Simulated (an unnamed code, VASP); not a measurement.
# TiO: VASP beside the unnamed code

File INCAR:

```
PREC = Accurate ; ENCUT = 520
EDIFF = 1E-7 ; ISMEAR = 0
SIGMA = 0.1 ; LREAL = False
LASPH = True ; NELM = 100
ALGO = Normal ; ISIF = 2
LWAVE = False ; LCHARG = False
GGA = PS ; NBANDS = 36
```

File KPOINTS:

```
regular mesh
0
Gamma
  8 8 10
```

The input POSCAR:

```
TiO
1.0
    5.0121709893      0.0523797622      0.0287944179
   -2.4607232900      4.2346668584     -0.0618295344
    0.0165832697     -0.0315431924      2.8642621386
Ti O
3 3
Direct
    0.6635377588      0.3111317153      0.5058428754
    0.3348756339      0.6683510948      0.5366987483
   -0.0143966543      0.0030786006      0.0093185111
    0.6128793001      0.6081481273     -0.0092642114
    0.3968147406      0.0133831254      0.0238434568
   -0.0024095829      0.3907722582     -0.0258132639
```

Input for the unnamed code:

```yaml
crystal:
  lattice:
    - [5.0121709893, 0.0523797622, 0.0287944179]
    - [-2.46072329, 4.2346668584, -0.0618295344]
    - [0.0165832697, -0.0315431924, 2.8642621386]
  atoms:
    - { symbol: Ti, position: [0.6635377588, 0.3111317153, 0.5058428754] }
    - { symbol: Ti, position: [0.3348756339, 0.6683510948, 0.5366987483] }
    - { symbol: Ti, position: [-0.0143966543, 0.0030786006, 0.0093185111] }
    - { symbol: O, position: [0.6128793001, 0.6081481273, -0.0092642114] }
    - { symbol: O, position: [0.3968147406, 0.0133831254, 0.0238434568] }
    - { symbol: O, position: [-0.0024095829, 0.3907722582, -0.0258132639] }
basis:
  ecutwfc: 600
kpoints:
  mp_grid: { grid: [8, 8, 10] }
hamiltonian:
  xc: pbesol
scf:
  occupations: { method: gaussian, width: 0.1 }
output:
  forces: true
  stress: true
  eigenvalues: true
```

Change from the starting cell: ecut displaced: 600 eV.

Alike in both runs: task single point; functional PBEsol; k mesh 8 × 8 × 10; occupations gaussian, width 0.1 eV; no spin polarisation.

```csv
,VASP,unnamed code
version,VASP 6.6.1,unnamed code
potentials or method,"VASP PAW PBE potentials, release 64 (Ti_sv, O), cutoff 520 eV","scalar-relativistic, plane waves, PAW"
valence electrons in the cell,54,54
```

```csv
,VASP,unnamed code,unnamed code less VASP
gap on the k mesh at the Fermi level (eV),none,none,-
pressure (GPa),1.7,1.0,-0.76
"traceless stress, the component that is largest in VASP (GPa)",7.06,6.89,-0.171
rms of the force components (eV/Å),1.000,0.986,-0.0134
```

VASP's potentials were made for PBE, not for PBEsol. Atom by atom the forces differ by 0.017 eV/Å (rms over components). A gap of «none» marks a metal or a gap that the smearing closes.

How long it took:

- unnamed code: 173 s of wall time on 1 thread of an Intel Xeon at 2.5 GHz (Skylake/Cascade Lake), started by `dft run input.yaml --threads 1 --pin off --max-ram 2560MiB --backend cpu --events-out ev --progress --plain --runs-dir out`.

Each run was timed once on a host shared with other jobs, which can slow it. A time includes anything else that the run computed. The unnamed code was a development build. These times show the scale of the cost.
